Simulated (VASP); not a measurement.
# NaCl (R3m) in VASP: further runs

NaCl is run at these levels: LDA; tasks: single point.

All numbers are computed with VASP 6.6.1; they aren't measurements. Logs are shortened: lines on timing, memory, paths and dates and some standing lists are left out, and cuts for length are marked.

## 1. The cell of the first run

It takes space group R3m (No. 160, trigonal). The conventional cell has a = 3.864 Å, b = 3.864 Å, c = 9.465 Å, α = 90.00°, β = 90.00°, γ = 120.00°. Na (site symmetry 3m) has 6 Cl at 2.72 to 2.74 Å within 3.6 Å. Within 3.6 Å of Cl (site symmetry 3m) lie 6 Na at 2.72 to 2.74 Å.

## 2. Single point, LDA (0.01, 0.01] A)

Input file INCAR:

```
SYSTEM = NaCl
PREC     = Accurate       ! precision mode
ENCUT    = 500            ! plane-wave cutoff, eV
EDIFF    = 1E-6           ! SCF threshold, eV
ISMEAR   = 0              ! smearing method
SIGMA    = 0.01           ! smearing width, eV
LREAL    = .FALSE.        ! projectors in reciprocal space
LASPH    = .TRUE.         ! aspherical terms in the spheres
NELM     = 120            ! most SCF steps
ALGO     = Normal         ! electronic algorithm
ISIF     = 2              ! what is computed and relaxed
LWAVE    = .FALSE.        ! write WAVECAR
LCHARG   = .FALSE.        ! write CHGCAR
NBANDS   = 14             ! bands
GGA_COMPAT= .FALSE.
```

Input file KPOINTS:

```
regular mesh
0
G
  8 8 8
  0 0 0
```

Input file POSCAR:

```
NaCl
1.0
    0.0000000000      2.7321936073      2.7321936073
    2.7321936073      0.0000000000      2.7321936073
    2.7321936073      2.7321936073      0.0000000000
Na Cl
1 1
Direct
    0.0018300314      0.0018300314      0.0018300314
    0.5000000000      0.5000000000      0.5000000000
```

Potentials or basis: VASP PAW LDA potentials, release 64 (Na_pv, Cl).

The run is started by

```sh
cat potpaw_LDA.64/Na_pv/POTCAR potpaw_LDA.64/Cl/POTCAR > POTCAR
mpirun -np 1 vasp_std > vasp.out
```

OUTCAR:

```text
SYSTEM = NaCl
   PREC = Accurate
   ENCUT = 500
   EDIFF = 1E-6
   ISMEAR = 0
   LREAL = .FALSE.
   LASPH = .TRUE.
   NELM = 120
   ISIF = 2

 ion  position               nearest neighbor table
   1  0.002  0.002  0.002-   2 2.72   2 2.72   2 2.72
   2  0.500  0.500  0.500-   1 2.72   1 2.72   1 2.72

  LATTYP: Found a face centered cubic cell.
 ALAT       =     5.4643872146

  Lattice vectors:

 A1 = (   0.0000000000,   2.7321936073,   2.7321936073)
 A2 = (   2.7321936073,   0.0000000000,   2.7321936073)
 A3 = (   2.7321936073,   2.7321936073,   0.0000000000)

Analysis of symmetry for initial positions (statically):
=====================================================================
 Subroutine PRICEL returns:
 Original cell was already a primitive cell.

 Routine SETGRP: Setting up the symmetry group for a
 face centered cubic supercell.

 Subroutine GETGRP returns: Found  6 space group operations
 (whereof  6 operations were pure point group operations)
 out of a pool of 48 trial point group operations.

The static configuration has the point symmetry C_3v.

Analysis of symmetry for dynamics (positions and initial velocities):
=====================================================================
 Subroutine PRICEL returns:
 Original cell was already a primitive cell.

 Routine SETGRP: Setting up the symmetry group for a
 face centered cubic supercell.

 Subroutine GETGRP returns: Found  6 space group operations
 (whereof  6 operations were pure point group operations)
 out of a pool of 48 trial point group operations.

The dynamic configuration has the point symmetry C_3v.

 Subroutine INISYM returns: Found  6 space group operations
 (whereof  6 operations are pure point group operations),
 and found     1 'primitive' translations

----------------------------------------------------------------------------------------

                                     Primitive cell

  volume of cell :      40.7910

  direct lattice vectors                    reciprocal lattice vectors
     0.000000000  2.732193607  2.732193607    -0.183003137  0.183003137  0.183003137
     2.732193607  0.000000000  2.732193607     0.183003137 -0.183003137  0.183003137
     2.732193607  2.732193607  0.000000000     0.183003137  0.183003137 -0.183003137

  length of vectors
     3.863905254  3.863905254  3.863905254     0.316970731  0.316970731  0.316970731

  position of ions in fractional coordinates (direct lattice)
     0.001830031  0.001830031  0.001830031
     0.500000000  0.500000000  0.500000000

  ion indices of the primitive-cell ions
   primitive index   ion index
                 1           1
                 2           2

----------------------------------------------------------------------------------------

 KPOINTS: regular mesh

Automatic generation of k-mesh.
 Grid dimensions read from file:
 generate k-points for:    8    8    8

 Generating k-lattice:

  Cartesian coordinates                     Fractional coordinates (reciprocal lattice)
    -0.022875392  0.022875392  0.022875392     0.125000000  0.000000000  0.000000000
     0.022875392 -0.022875392  0.022875392     0.000000000  0.125000000  0.000000000
     0.022875392  0.022875392 -0.022875392     0.000000000  0.000000000  0.125000000

  Length of vectors
     0.039621341  0.039621341  0.039621341

  Shift w.r.t. Gamma in fractional coordinates (k-lattice)
     0.000000000  0.000000000  0.000000000

 Subroutine IBZKPT returns following result:
 ===========================================

 Found     65 irreducible k-points:

 Following reciprocal coordinates:
            Coordinates               Weight
  0.000000  0.000000  0.000000      1.000000
  0.125000  0.000000  0.000000      6.000000
  0.125000  0.125000  0.125000      2.000000
  0.250000  0.000000  0.000000      6.000000
  0.250000  0.250000  0.250000      2.000000
  0.375000  0.000000  0.000000      6.000000
[... 16 lines left out ...]
 -0.250000  0.125000  0.000000     12.000000
  0.125000  0.125000  0.375000      6.000000
 [... further k-points ...]
   k-points           NKPTS =     65   k-points in BZ     NKDIM =     65   number of bands    NBANDS=     14
   number of dos      NEDOS =    301   number of ions     NIONS =      2
   total plane-waves  NPLWV =  21952
   dimension x,y,z NGX =    28 NGY =   28 NGZ =   28
   dimension x,y,z NGXF=    56 NGYF=   56 NGZF=   56
   ions per type =               1   1
   NGX,Y,Z   is equivalent  to a cutoff of  12.05, 12.05, 12.05 a.u.
   NGXF,Y,Z  is equivalent  to a cutoff of  24.09, 24.09, 24.09 a.u.
 SYSTEM =  NaCl
   PREC   = accura    normal or accurate (medium, high low for compatibility)
   ISTART =      0    job   : 0-new  1-cont  2-samecut
   ICHARG =      2    charge: 1-file 2-atom 10-const
   ISPIN  =      1    spin polarized calculation?
   LNONCOLLINEAR =      F non collinear calculations
   LSORBIT =      F    spin-orbit coupling
   LASPH  =      T    aspherical Exc in radial PAW
   ENCUT  =  500.0 eV  36.75 Ry    6.06 a.u.   7.04  7.04  7.04*2*pi/ulx,y,z
   NELM   =    120;   NELMIN=  2; NELMDL= -5     # of ELM steps
   EDIFF  = 0.1E-05   stopping-criterion for ELM
   LREAL  =      F    real-space projection
   EDIFFG = 0.1E-04   stopping-criterion for IOM
   NSW    =      0    number of steps for IOM
   IBRION =     -1    ionic relax: 0-MD 1-quasi-New 2-CG
   NFREE  =      0    steps in history (QN), initial steepest desc. (CG)
   ISIF   =      2    stress and relaxation
   ISYM   =      2    0-nonsym 1-usesym 2-fastsym
   POTIM  = 0.5000    time-step for ionic-motion
   TEBEG  =    0.0;   TEEND  =   0.0 temperature during run
   PSTRESS=    0.0 pullay stress
   NELECT =      14.0000    total number of electrons
   NUPDOWN=      -1.0000    fix difference up-down
   EMIN   =  10.00;   EMAX   =-10.00  energy-range for DOS
   EFERMI =   0.00;   METHOD = LEGACY
   ISMEAR =     0;   SIGMA  =   0.01  broadening in eV -4-tet -1-fermi 0-gaus
   EFERMI_NEDOS =   21; number of points for ismear=-14 and -15
   IALGO  =     38    algorithm
   IMIX   =      4    mixing-type and parameters
     AMIX     =   0.40;   BMIX     =  1.00
     AMIX_MAG =   1.60;   BMIX_MAG =  1.00
  volume/ion in A,a.u.               =      20.40       137.64
  Fermi-wavevector in a.u.,A,eV,Ry     =   1.146206  2.166015 17.875176  1.313788
  Thomas-Fermi vector in A             =   2.282891
   LORBIT       =      0    0 simple, 1 ext, 2 COOP (PROOUT), +10 PAW based schemes
   GGA     = CA    functional components
   LHFCALC =     F    Hartree Fock is set to
   AEXX    =    0.0000 exact exchange contribution
   IVDW    =     0    specifies the selected vdW correction
   LEPSILON=     F    determine dielectric tensor
   LRPA    =     F    only Hartree local field effects (RPA)
 non-spin polarized calculation
 Gauss-broadening in eV      SIGMA  =   0.01
  energy-cutoff  :      500.00
  volume of cell :       40.79
 maximum number of plane-waves:      1056
   NGX = 15   NGY = 15   NGZ = 15

 number of electron      14.0000003 magnetization

 Free energy of the ion-electron system (eV)
  ---------------------------------------------------
  ext. energy  EPLUGINS =         0.00000000
  ---------------------------------------------------
  free energy    TOTEN  =        -7.38875652 eV

  energy without entropy =       -7.38875652  energy(sigma->0) =       -7.38875652

 E-fermi :  -0.3079     XC(G=0):  -9.1378

 val. band max:       -0.3577758903   @ k =   0.0000   0.0000   0.0000
 cond. band min:       4.7227080606   @ k =   0.0000   0.0000   0.0000
 fundamental gap:      5.0804839509
 Fermi energy:        -0.3079101597

 k-point     1 :       0.0000    0.0000    0.0000
  band No.  band energies     occupation
      1     -20.9861      2.00000
      2     -20.9861      2.00000
      3     -20.9861      2.00000
      4     -13.1817      2.00000
      5      -0.3579      2.00000
      6      -0.3579      2.00000
      7      -0.3578      2.00000
      8       4.7227      0.00000
      9      10.5716      0.00000
     10      10.5716      0.00000
     11      10.5722      0.00000
     12      12.9296      0.00000
     13      12.9296      0.00000
     14      14.4567      0.00000

 k-point     2 :       0.1250    0.0000    0.0000
  band No.  band energies     occupation
      1     -20.9933      2.00000
      2     -20.9866      2.00000
      3     -20.9866      2.00000
      4     -13.1170      2.00000
      5      -0.8137      2.00000
      6      -0.4100      2.00000
      7      -0.4099      2.00000
      8       5.2761      0.00000
      9      10.0146      0.00000
     10      10.7912      0.00000
     11      10.7916      0.00000
     12      12.6747      0.00000
     13      12.6748      0.00000
     14      15.5020      0.00000

 k-point     3 :       0.1250    0.1250    0.1250
  band No.  band energies     occupation
      1     -20.9933      2.00000
      2     -20.9866      2.00000
      3     -20.9866      2.00000
      4     -13.1170      2.00000
      5      -0.8136      2.00000
      6      -0.4100      2.00000
      7      -0.4100      2.00000
      8       5.2762      0.00000
      9      10.0149      0.00000
     10      10.7912      0.00000
     11      10.7912      0.00000
     12      12.6746      0.00000
     13      12.6746      0.00000
     14      15.5023      0.00000
[... 324 lines left out ...]
 k-point    23 :      -0.2500    0.1250    0.0000
  band No.  band energies     occupation
      1     -21.0164      2.00000
      2     -20.9929      2.00000
      3     -20.9876      2.00000
      4     -12.8605      2.00000
      5      -1.9661      2.00000
      6      -0.8478      2.00000
      7      -0.5684      2.00000
      8       6.9098      0.00000
      9       9.3423      0.00000
     10      10.4852      0.00000
     11      11.1621      0.00000
     12      12.4484      0.00000
     13      14.4408      0.00000
     14      16.4026      0.00000

 k-point    24 :       0.1250    0.1250    0.3750
  band No.  band energies     occupation
      1     -21.0164      2.00000
      2     -20.9929      2.00000
      3     -20.9876      2.00000
      4     -12.8605      2.00000
      5      -1.9661      2.00000
      6      -0.8477      2.00000
      7      -0.5685      2.00000
      8       6.9098      0.00000
      9       9.3424      0.00000
     10      10.4860      0.00000
     11      11.1615      0.00000
     12      12.4480      0.00000
     13      14.4408      0.00000
     14      16.4027      0.00000

 [... further k-points ...]

------------------------ aborting loop because EDIFF is reached ----------------------------------------

  FORCE on cell =-STRESS in cart. coord.  units (eV):
  Direction    XX          YY          ZZ          XY          YZ          ZX
  --------------------------------------------------------------------------------------
  -------------------------------------------------------------------------------------
  Total        0.0016334      0.0016334      0.0016334     -0.0004107     -0.0004107     -0.0004107
  in kB        0.0641566      0.0641566      0.0641566     -0.0161328     -0.0161328     -0.0161328
  external PRESSURE =       0.0641566 kB  Pullay stress =       0.0000000 kB

 VOLUME and BASIS-vectors are now :
 -----------------------------------------------------------------------------
  energy-cutoff  :      500.00
  volume of cell :       40.79
      direct lattice vectors                 reciprocal lattice vectors
     0.000000000  2.732193607  2.732193607    -0.183003137  0.183003137  0.183003137
     2.732193607  0.000000000  2.732193607     0.183003137 -0.183003137  0.183003137
     2.732193607  2.732193607  0.000000000     0.183003137  0.183003137 -0.183003137

 POSITION                                       TOTAL-FORCE (eV/Angst)
 -----------------------------------------------------------------------------------
      0.01000      0.01000      0.01000        -0.018434     -0.018434     -0.018434
      2.73219      2.73219      2.73219         0.018434      0.018434      0.018434
 -----------------------------------------------------------------------------------
    total drift:                               -0.000071     -0.000071     -0.000071

  FREE ENERGIE OF THE ION-ELECTRON SYSTEM (eV)
  ---------------------------------------------------
  free  energy   TOTEN  =        -7.3887565208 eV

  energy  without entropy=       -7.3887565208  energy(sigma->0) =       -7.38875652
```

Run time: 13 s. Hardware: 1 thread of Intel Xeon (Emerald Rapids), shared host; peak memory 0.15 GiB.

What came out:

* Free energy: -7.3888 eV
* Pressure: 0.0 GPa
* Largest force: 0.032 eV/Å
* Band gap on the k mesh: 5.08 eV

Forces on the atoms (eV/Å):
```
Na  -0.018 -0.018 -0.018
Cl   0.018  0.018  0.018
```

Caveat: the cell differs from its parent crystal (0.01, 0.01] A).

## 3. Single point, LDA (-0.01, -0.01] A)

Input file INCAR:

```
ALGO     = Normal         # electronic algorithm
EDIFF    = 1E-6           # SCF threshold, eV
ENCUT    = 500            # plane-wave cutoff, eV
GGA      = CA             # functional
GGA_COMPAT= F            
ISIF     = 2              # what is computed and relaxed
ISMEAR   = 0              # smearing method
LASPH    = T              # aspherical terms in the spheres
LCHARG   = F              # write CHGCAR
LREAL    = F              # projectors in reciprocal space
LWAVE    = F              # write WAVECAR
NBANDS   = 14             # bands
NELM     = 120            # most SCF steps
PREC     = Accurate       # precision mode
SIGMA    = 0.01           # smearing width, eV
```

Input file KPOINTS:

```
k-points
0
Gamma
  8 8 8
```

Changes to POSCAR since step 2:

```diff
@@ -8,3 +8,3 @@
 Direct
-    0.0018300314      0.0018300314      0.0018300314
+   -0.0018300314     -0.0018300314     -0.0018300314
     0.5000000000      0.5000000000      0.5000000000
```

Potentials or basis: VASP PAW LDA potentials, release 64 (Na_pv, Cl).

The run is started by

```sh
cat potpaw_LDA.64/Na_pv/POTCAR potpaw_LDA.64/Cl/POTCAR > POTCAR
mpirun -np 1 vasp_std > vasp.out
```

Run time: 19 s. Hardware: 1 thread of Intel Xeon 8481C, shared host; peak memory 0.15 GiB.

Results (log left out):

```yaml
Free_energy: -7.3888 eV
Pressure: 0.0 GPa
Largest_force: 0.032 eV/Å
Band_gap_on_the_k_mesh: 5.08 eV
```

Forces in eV/Å, atoms in the order of the input:
```
Na   0.018  0.018  0.018
Cl  -0.018 -0.018 -0.018
```

Levels at points of the mesh, in eV from the valence-band top:
```tsv
k point	band 3	band 4	band 5	band 6	band 7	band 8	band 9	band 10	band 11	band 12
(0.00, 0.00, 0.00)	-20.63	-12.82	0.00	0.00	0.00	5.08	10.93	10.93	10.93	13.29
(0.50, 0.00, 0.00)	-20.63	-12.35	-2.33	-0.33	-0.33	7.05	10.89	10.90	11.06	15.16
(0.50, 0.50, 0.50)	-20.63	-12.35	-2.33	-0.33	-0.33	7.05	10.90	10.90	11.05	15.16
(0.50, 0.50, 0.00)	-20.64	-12.30	-2.01	-0.72	-0.72	7.44	7.64	11.62	15.19	15.19
```

Caveat: the cell differs from its parent crystal (-0.01, -0.01] A).
